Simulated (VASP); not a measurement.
MgS: single point with PBE

MgS:

```
Mg S
1.0
     0.00000    2.61477    2.61477
     2.61477    0.00000    2.61477
     2.61477    2.61477    0.00000
Mg S
1 1
Direct
  0.00000 0.00000 0.00000
  0.50000 0.50000 0.50000
```

```yaml
Program: VASP 6.6.1
Task: single point
Functional: PBE
Potentials_or_basis: VASP PAW PBE potentials, release 64 (Mg, S)
Cutoff: 600 eV
k_mesh: 8 × 8 × 8
Occupations: gaussian, width 0.02 eV
Spin: no spin polarisation
Dipole_correction: no
Further_INCAR_settings: ALGO = Normal; EDIFF = 1e-06; NBANDS = 11
```

| Quantity | Value |
| --- | --- |
| Pressure | -0.3 GPa |
| Band gap on the k mesh | 2.74 eV (least direct gap 3.59 eV) |

Levels at points of the mesh, in eV from the valence-band top:
| k point | band 1 | band 2 | band 3 | band 4 | band 5 | band 6 | band 7 | band 8 | band 9 |
| --- | --- | --- | --- | --- | --- | --- | --- | --- | --- |
| (0.00, 0.00, 0.00) | -12.58 | 0.00 | 0.00 | 0.00 | 3.59 | 7.96 | 7.96 | 7.96 | 10.33 |
| (0.50, 0.00, 0.00) | -11.31 | -4.75 | -0.57 | -0.57 | 4.53 | 6.89 | 6.89 | 9.95 | 12.07 |
| (0.50, 0.50, 0.00) | -10.96 | -4.11 | -1.65 | -1.65 | 2.74 | 4.44 | 11.86 | 12.78 | 13.22 |

Wall time 18 s on 1 thread of Intel Xeon 8481C, on a shared host, peak memory 0.17 GiB.

A k mesh can miss the band edges.
